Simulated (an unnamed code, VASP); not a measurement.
This is a calculation of P for the unnamed code.

The input input.yaml:

```yaml
crystal:
  lattice:
    - [1.6800600174, -5.5722225395, 0.0]
    - [1.6800600174, 5.5722225395, 0.0]
    - [0.0, 0.0, 4.632749108]
  atoms:
    - { symbol: P, position: [0.90414313, 0.09585687, 0.58881517] }
    - { symbol: P, position: [0.09585687, 0.90414313, 0.41118483] }
    - { symbol: P, position: [0.59585687, 0.40414313, 0.08881517] }
    - { symbol: P, position: [0.40414313, 0.59585687, 0.91118483] }
hamiltonian:
  xc: pbe
  pseudopotentials: { kind: paw }
  dispersion: d4
kpoints:
  mp_grid: { grid: [8, 8, 6] }
scf:
  occupations: { method: fermi_dirac, width: 0.05 }
output:
  forces: true
  stress: true
  eigenvalues: true
```

Potentials or basis: unnamed-code PAW.

Run with:

```bash
$ dft run input.yaml --threads 2 --pin off --max-ram 5120MiB --backend cpu --events-out ev --progress --plain --runs-dir out
```

Translate it to VASP 6.6.1. Potentials there: VASP PAW PBE potentials, release 64 (P).

As run (the cutoff follows the program's own potentials):

The input INCAR:

```
PREC = Accurate
ENCUT = 500
EDIFF = 1E-6
ISMEAR = -1
SIGMA = 0.05
LREAL = False
LASPH = True
NELM = 120
ALGO = Normal
ISIF = 2
LWAVE = False
LCHARG = False
GGA = PE
IVDW = 13
NBANDS = 18
GGA_COMPAT = False
```

Contents of KPOINTS:

```
regular mesh
0
Gamma
  8 8 6
```

Contents of POSCAR:

```
P
1.0
    1.6800600174     -5.5722225395      0.0000000000
    1.6800600174      5.5722225395      0.0000000000
    0.0000000000      0.0000000000      4.6327491080
P
4
Direct
    0.9041431300      0.0958568700      0.5888151700
    0.0958568700      0.9041431300      0.4111848300
    0.5958568700      0.4041431300      0.0888151700
    0.4041431300      0.5958568700      0.9111848300
```

Potentials or basis: VASP PAW PBE potentials, release 64 (P).

Run with:

```bash
$ cat potpaw_PBE.64/P/POTCAR > POTCAR
$ mpirun -np 1 vasp_std > vasp.out
```

Both were run:

|  | VASP | unnamed code | unnamed code less VASP |
| --- | --- | --- | --- |
| gap on the k mesh at the Fermi level (eV) | 0.23 | 0.21 | -0.018 |
| least direct gap on the mesh (eV) | 0.23 | 0.21 | -0.018 |
| pressure (GPa) | -4.8 | -4.5 | +0.29 |
| traceless stress, the component that is largest in VASP (GPa) | -1.04 | -1.04 | -0.002 |
| rms of the force components (eV/Å) | 0.127 | 0.105 | -0.0217 |

Atom by atom the forces differ by 0.028 eV/Å (rms over components).

Cost of the runs:

|  | unnamed code | VASP |
| --- | --- | --- |
| wall time | 6 s | not given |
| run on | 2 threads | 1 core |
| processor | AMD EPYC 7R43 (Zen 3) | AMD EPYC 9R45 (Zen 5) |
| launch command | `dft run input.yaml --threads 2 --pin off --max-ram 5120MiB --backend cpu --events-out ev --progress --plain --runs-dir out` | `mpirun -np 1 vasp_std > vasp.out` |

Each run was timed once on a shared host, so it is rough. A run may also have computed things that aren't shown. The unnamed code was a development build.
